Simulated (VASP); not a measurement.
# Ru (Pm-3m) in VASP: single point with RPBE

Aim: the single point of Ru with RPBE.

Program: VASP 6.6.1. These are calculated values, not measurements. Logs are shortened: lines on timing, memory, paths and dates and some standing lists are left out, and cuts for length are marked.

## Step 1: The cell of the first run

The structure is cubic, space group Pm-3m (No. 221). Conventional cell: a = 2.254 Å, b = 2.254 Å, c = 2.254 Å, α = 90.00°, β = 90.00°, γ = 90.00°. Ru (site symmetry m-3m) has 6 Ru at 2.25 Å within 3.0 Å.

This isn't the form of Ru at room conditions, which is hcp.

## Step 2: Single point, RPBE

INCAR reads:

```
SYSTEM = Ru
PREC     = Accurate       ! precision mode
ENCUT    = 500            ! plane-wave cutoff, eV
EDIFF    = 1E-6           ! SCF threshold, eV
ISMEAR   = -1             ! smearing method
SIGMA    = 0.1            ! smearing width, eV
LREAL    = .FALSE.        ! projectors in reciprocal space
LASPH    = .TRUE.         ! aspherical terms in the spheres
NELM     = 120            ! most SCF steps
ALGO     = Normal         ! electronic algorithm
ISIF     = 2              ! what is computed and relaxed
LWAVE    = .FALSE.        ! write WAVECAR
LCHARG   = .FALSE.        ! write CHGCAR
GGA      = RP             ! functional
NBANDS   = 13             ! bands
GGA_COMPAT= .FALSE.
```

KPOINTS reads:

```
regular mesh
0
G
  15 15 15
  0 0 0
```

POSCAR reads:

```
Ru
1.0
    2.2540683885      0.0000000000      0.0000000000
    0.0000000000      2.2540683885      0.0000000000
    0.0000000000      0.0000000000      2.2540683885
Ru
1
Direct
    0.0000000000      0.0000000000      0.0000000000
```

Potentials or basis: VASP PAW PBE potentials, release 64 (Ru_pv).

Run with:

```console
cat potpaw_PBE.64/Ru_pv/POTCAR > POTCAR
mpirun -np 1 vasp_std > vasp.out
```

OUTCAR:

```text
SYSTEM = Ru
   PREC = Accurate
   ENCUT = 500
   EDIFF = 1E-6
   ISMEAR = -1
   LREAL = .FALSE.
   LASPH = .TRUE.
   NELM = 120
   ISIF = 2
   GGA = RP

 ion  position               nearest neighbor table
   1  0.000  0.000  0.000-

  LATTYP: Found a simple cubic cell.
 ALAT       =     2.2540683885

  Lattice vectors:

 A1 = (   2.2540683885,   0.0000000000,   0.0000000000)
 A2 = (   0.0000000000,   2.2540683885,   0.0000000000)
 A3 = (   0.0000000000,   0.0000000000,   2.2540683885)

Analysis of symmetry for initial positions (statically):
=====================================================================
 Subroutine PRICEL returns:
 Original cell was already a primitive cell.

 Routine SETGRP: Setting up the symmetry group for a
 simple cubic supercell.

 Subroutine GETGRP returns: Found 48 space group operations
 (whereof 48 operations were pure point group operations)
 out of a pool of 48 trial point group operations.

The static configuration has the point symmetry O_h .

Analysis of symmetry for dynamics (positions and initial velocities):
=====================================================================
 Subroutine PRICEL returns:
 Original cell was already a primitive cell.

 Routine SETGRP: Setting up the symmetry group for a
 simple cubic supercell.

 Subroutine GETGRP returns: Found 48 space group operations
 (whereof 48 operations were pure point group operations)
 out of a pool of 48 trial point group operations.

The dynamic configuration has the point symmetry O_h .

 Subroutine INISYM returns: Found 48 space group operations
 (whereof 48 operations are pure point group operations),
 and found     1 'primitive' translations

----------------------------------------------------------------------------------------

                                     Primitive cell

  volume of cell :      11.4525

  direct lattice vectors                    reciprocal lattice vectors
     2.254068388  0.000000000  0.000000000     0.443642263  0.000000000  0.000000000
     0.000000000  2.254068388  0.000000000     0.000000000  0.443642263  0.000000000
     0.000000000  0.000000000  2.254068388     0.000000000  0.000000000  0.443642263

  length of vectors
     2.254068388  2.254068388  2.254068388     0.443642263  0.443642263  0.443642263

  position of ions in fractional coordinates (direct lattice)
     0.000000000  0.000000000  0.000000000

  ion indices of the primitive-cell ions
   primitive index   ion index
                 1           1

----------------------------------------------------------------------------------------

 KPOINTS: regular mesh

Automatic generation of k-mesh.
 Grid dimensions read from file:
 generate k-points for:   15   15   15

 Generating k-lattice:

  Cartesian coordinates                     Fractional coordinates (reciprocal lattice)
     0.029576151  0.000000000  0.000000000     0.066666667  0.000000000  0.000000000
     0.000000000  0.029576151  0.000000000     0.000000000  0.066666667  0.000000000
     0.000000000  0.000000000  0.029576151     0.000000000  0.000000000  0.066666667

  Length of vectors
     0.029576151  0.029576151  0.029576151

  Shift w.r.t. Gamma in fractional coordinates (k-lattice)
     0.000000000  0.000000000  0.000000000

 Subroutine IBZKPT returns following result:
 ===========================================

 Found    120 irreducible k-points:

 Following reciprocal coordinates:
            Coordinates               Weight
  0.000000  0.000000  0.000000      1.000000
  0.066667  0.000000  0.000000      6.000000
  0.133333  0.000000  0.000000      6.000000
  0.200000  0.000000  0.000000      6.000000
  0.266667  0.000000  0.000000      6.000000
  0.333333  0.000000  0.000000      6.000000
[... 16 lines left out ...]
  0.266667  0.200000  0.000000     24.000000
  0.333333  0.200000  0.000000     24.000000
 [... further k-points ...]
   k-points           NKPTS =    120   k-points in BZ     NKDIM =    120   number of bands    NBANDS=     13
   number of dos      NEDOS =    301   number of ions     NIONS =      1
   total plane-waves  NPLWV =   4096
   dimension x,y,z NGX =    16 NGY =   16 NGZ =   16
   dimension x,y,z NGXF=    32 NGYF=   32 NGZF=   32
   ions per type =               1
   NGX,Y,Z   is equivalent  to a cutoff of  11.80, 11.80, 11.80 a.u.
   NGXF,Y,Z  is equivalent  to a cutoff of  23.60, 23.60, 23.60 a.u.
 SYSTEM =  Ru
   PREC   = accura    normal or accurate (medium, high low for compatibility)
   ISTART =      0    job   : 0-new  1-cont  2-samecut
   ICHARG =      2    charge: 1-file 2-atom 10-const
   ISPIN  =      1    spin polarized calculation?
   LNONCOLLINEAR =      F non collinear calculations
   LSORBIT =      F    spin-orbit coupling
   LASPH  =      T    aspherical Exc in radial PAW
   ENCUT  =  500.0 eV  36.75 Ry    6.06 a.u.   4.11  4.11  4.11*2*pi/ulx,y,z
   NELM   =    120;   NELMIN=  2; NELMDL= -5     # of ELM steps
   EDIFF  = 0.1E-05   stopping-criterion for ELM
   LREAL  =      F    real-space projection
   EDIFFG = 0.1E-04   stopping-criterion for IOM
   NSW    =      0    number of steps for IOM
   IBRION =     -1    ionic relax: 0-MD 1-quasi-New 2-CG
   NFREE  =      0    steps in history (QN), initial steepest desc. (CG)
   ISIF   =      2    stress and relaxation
   ISYM   =      2    0-nonsym 1-usesym 2-fastsym
   POTIM  = 0.5000    time-step for ionic-motion
   TEBEG  =    0.0;   TEEND  =   0.0 temperature during run
   PSTRESS=    0.0 pullay stress
   NELECT =      14.0000    total number of electrons
   NUPDOWN=      -1.0000    fix difference up-down
   EMIN   =  10.00;   EMAX   =-10.00  energy-range for DOS
   EFERMI =   0.00;   METHOD = LEGACY
   ISMEAR =    -1;   SIGMA  =   0.10  broadening in eV -4-tet -1-fermi 0-gaus
   EFERMI_NEDOS =   21; number of points for ismear=-14 and -15
   IALGO  =     38    algorithm
   IMIX   =      4    mixing-type and parameters
     AMIX     =   0.40;   BMIX     =  1.00
     AMIX_MAG =   1.60;   BMIX_MAG =  1.00
  volume/ion in A,a.u.               =      11.45        77.29
  Fermi-wavevector in a.u.,A,eV,Ry     =   1.750453  3.307876 41.689411  3.064085
  Thomas-Fermi vector in A             =   2.821169
   LORBIT       =      0    0 simple, 1 ext, 2 COOP (PROOUT), +10 PAW based schemes
   GGA     = RP    functional components
   LHFCALC =     F    Hartree Fock is set to
   AEXX    =    0.0000 exact exchange contribution
   IVDW    =     0    specifies the selected vdW correction
   LEPSILON=     F    determine dielectric tensor
   LRPA    =     F    only Hartree local field effects (RPA)
 non-spin polarized calculation
  energy-cutoff  :      500.00
  volume of cell :       11.45
 maximum number of plane-waves:       300
   NGX =  9   NGY =  9   NGZ =  9

 number of electron      13.9999994 magnetization

 Free energy of the ion-electron system (eV)
  ---------------------------------------------------
  ext. energy  EPLUGINS =         0.00000000
  ---------------------------------------------------
  free energy    TOTEN  =        -5.82563757 eV

  energy without entropy =       -5.79384559  energy(sigma->0) =       -5.80974158

 E-fermi :  16.6715     XC(G=0): -14.9543

 val. band max:       16.6628388786   @ k =   0.4000   0.0667   0.0000
 cond. band min:      16.6717966717   @ k =   0.2000   0.1333   0.0667
 fundamental gap:      0.0089577931
 Fermi energy:        16.6714888386

 k-point     1 :       0.0000    0.0000    0.0000
  band No.  band energies     occupation
      1     -25.9102      2.00000
      2     -25.9102      2.00000
      3     -25.9102      2.00000
      4       7.6348      2.00000
      5       8.4506      2.00000
      6       8.4506      2.00000
      7      19.3334      0.00000
      8      19.3334      0.00000
      9      19.3334      0.00000
     10      27.3768      0.00000
     11      35.9172      0.00000
     12      35.9172      0.00000
     13      35.9172      0.00000

 k-point     2 :       0.0667    0.0000    0.0000
  band No.  band energies     occupation
      1     -26.0409      2.00000
      2     -25.8991      2.00000
      3     -25.8991      2.00000
      4       7.8103      2.00000
      5       8.4965      2.00000
      6       8.7012      2.00000
      7      19.0758      0.00000
      8      19.0758      0.00000
      9      19.3523      0.00000
     10      27.3765      0.00000
     11      34.9847      0.00000
     12      36.2864      0.00000
     13      36.2864      0.00000

 k-point     3 :       0.1333    0.0000    0.0000
  band No.  band energies     occupation
      1     -26.4024      2.00000
      2     -25.8676      2.00000
      3     -25.8676      2.00000
      4       8.1918      2.00000
      5       8.6286      2.00000
      6       9.5442      2.00000
      7      18.3990      0.00000
      8      18.3990      0.00000
      9      19.4062      0.00000
     10      27.3765      0.00000
     11      33.0025      0.00000
     12      37.2797      0.00000
     13      37.2797      0.00000
[... 305 lines left out ...]
 k-point    23 :       0.2667    0.2000    0.0000
  band No.  band energies     occupation
      1     -27.3599      2.00000
      2     -26.7360      2.00000
      3     -25.6807      2.00000
      4       9.6207      2.00000
      5      10.9799      2.00000
      6      12.6524      2.00000
      7      16.1434      1.98988
      8      16.8248      0.35506
      9      17.9227      0.00001
     10      27.3762      0.00000
     11      30.6351      0.00000
     12      34.2948      0.00000
     13      38.2460      0.00000

 k-point    24 :       0.3333    0.2000    0.0000
  band No.  band energies     occupation
      1     -27.8650      2.00000
      2     -26.6730      2.00000
      3     -25.6297      2.00000
      4       9.9676      2.00000
      5      10.8897      2.00000
      6      13.1408      2.00000
      7      16.0880      1.99417
      8      17.3015      0.00367
      9      18.0347      0.00000
     10      27.3760      0.00000
     11      29.0275      0.00000
     12      35.1469      0.00000
     13      37.4591      0.00000

 [... further k-points ...]

------------------------ aborting loop because EDIFF is reached ----------------------------------------

  FORCE on cell =-STRESS in cart. coord.  units (eV):
  Direction    XX          YY          ZZ          XY          YZ          ZX
  --------------------------------------------------------------------------------------
  -------------------------------------------------------------------------------------
  Total       11.3847478     11.3847478     11.3847478      0.0000000      0.0000000      0.0000000
  in kB     1592.6954221   1592.6954221   1592.6954221      0.0000000      0.0000000      0.0000000
  external PRESSURE =    1592.6954221 kB  Pullay stress =       0.0000000 kB

 VOLUME and BASIS-vectors are now :
 -----------------------------------------------------------------------------
  energy-cutoff  :      500.00
  volume of cell :       11.45
      direct lattice vectors                 reciprocal lattice vectors
     2.254068388  0.000000000  0.000000000     0.443642263  0.000000000  0.000000000
     0.000000000  2.254068388  0.000000000     0.000000000  0.443642263  0.000000000
     0.000000000  0.000000000  2.254068388     0.000000000  0.000000000  0.443642263

 POSITION                                       TOTAL-FORCE (eV/Angst)
 -----------------------------------------------------------------------------------
      0.00000      0.00000      0.00000         0.000000      0.000000      0.000000
 -----------------------------------------------------------------------------------
    total drift:                                0.000000     -0.000000      0.000000

  FREE ENERGIE OF THE ION-ELECTRON SYSTEM (eV)
  ---------------------------------------------------
  free  energy   TOTEN  =        -5.8256375729 eV

  energy  without entropy=       -5.7938455918  energy(sigma->0) =       -5.80974158
```

It took 4.8 s on 1 thread of Intel Xeon 8481C, shared host; peak memory 0.12 GiB.

What came out:

- Free energy: -5.8256 eV
- Pressure: 159.3 GPa
- Band gap on the k mesh: zero (bands 7 and 8 overlap by 7.33 eV)

Caveat: the cell stands under pressure; an empty level that is flat over the whole mesh can mark a ghost state of the potentials, or a narrow d or f band; the PAW data sets were made with another functional, which shifts forces and pressure a little.
